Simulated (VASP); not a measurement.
Input of a VASP 6.6.1 run:

File INCAR:

```
SYSTEM = TiSi18N24
ALGO = Normal
EDIFF = 1E-6
ENCUT = 520
GGA = PE
GGA_COMPAT = .FALSE.
ISIF = 2
ISMEAR = -1
ISYM = -1
LASPH = .TRUE.
LCHARG = .FALSE.
LREAL = Auto
LWAVE = .FALSE.
NBANDS = 129
NELM = 120
PREC = Accurate
SIGMA = 0.01
```

The input KPOINTS:

```
explicit points
1
Reciprocal
  0.25000000   0.25000000   0.25000000 1
```

POSCAR

```
TiSi18N24
1.0
    7.6633883300      0.0000000000      0.0000000000
   -3.8316941700      6.6366889800      0.0000000000
    0.0000000000      0.0000000000      8.7784169900
Si N Ti
18 24 1
Direct
    0.2300792962      0.8223819161      0.2484402373
    0.4057260219      0.2305622585      0.0827847436
    0.8238304998      0.5907718460      0.0835610795
    0.1757351953      0.4062631243      0.2482607061
    0.5917897000      0.7681514103      0.2488865592
    0.7663204576      0.1732722452      0.0834664155
    0.2303170229      0.8264732635      0.5868256208
    0.4019740864      0.2297888306      0.4152902516
    0.8269417582      0.5952664065      0.4154794656
    0.1710479128      0.4017983980      0.5869920517
    0.5961126354      0.7673056573      0.5871974418
    0.7677017304      0.1705046000      0.4156535289
    0.2316529158      0.8238025040      0.9189865336
    0.4061850526      0.2289341876      0.7535702630
    0.8222760268      0.5908019815      0.7542109252
    0.1741629721      0.4063107384      0.9188984767
    0.5922609073      0.7664986284      0.9196806223
    0.7678993520      0.1746926824      0.7540351532
    0.3326847934      0.6656676263      0.2503832983
    0.6650716042      0.3314202318      0.0819454123
    0.9690247321      0.6607510180      0.2477494521
    0.2964047812      0.9689982489      0.0841616434
    0.6709281106      0.6999101531      0.0851838094
    0.3346092463      0.3047115823      0.2470691473
    0.0292320145      0.3272151229      0.0841896666
    0.6919978473      0.0279989013      0.2479138326
    0.3330144425      0.6656807353      0.5847016616
    0.6650242616      0.3313670426      0.4177671218
    0.9651253679      0.6740064230      0.5867424623
    0.2876183468      0.9654395466      0.4156374668
    0.6752196852      0.7078199708      0.4158224660
    0.3227405522      0.2892232868      0.5866243317
    0.0328854238      0.3230619977      0.4157332699
    0.7102946372      0.0316151624      0.5868783638
    0.3329141569      0.6656709412      0.9204988791
    0.6652898889      0.3314042600      0.7520392353
    0.9687658662      0.6698329564      0.9182772941
    0.3058824240      0.9690564104      0.7545167890
    0.6633966041      0.6923493046      0.7554275455
    0.3270804665      0.2971953343      0.9172755189
    0.0289779436      0.3363160466      0.7547077118
    0.7015478615      0.0280689664      0.9183022416
   -0.0011030513     -0.0015040633      0.5012221457
```

Potentials or basis: VASP PAW PBE potentials, release 64 (Si, N, Ti_sv).

Run with:

```bash
$ cat potpaw_PBE.64/Si/POTCAR potpaw_PBE.64/N/POTCAR potpaw_PBE.64/Ti_sv/POTCAR > POTCAR
$ mpirun -np 1 vasp_std > vasp.out
```

(1) Estimate the pressure.

(2) What does it give for the largest force?

Results:

(1) 1.9 GPa.

(2) 0.023 eV/Å.

The PBE single point behind this (43 atoms in its input) needed 3.4 min on one MPI rank of Intel Xeon Platinum 8259CL (Skylake/Cascade Lake). The host was shared, so the time is rough.
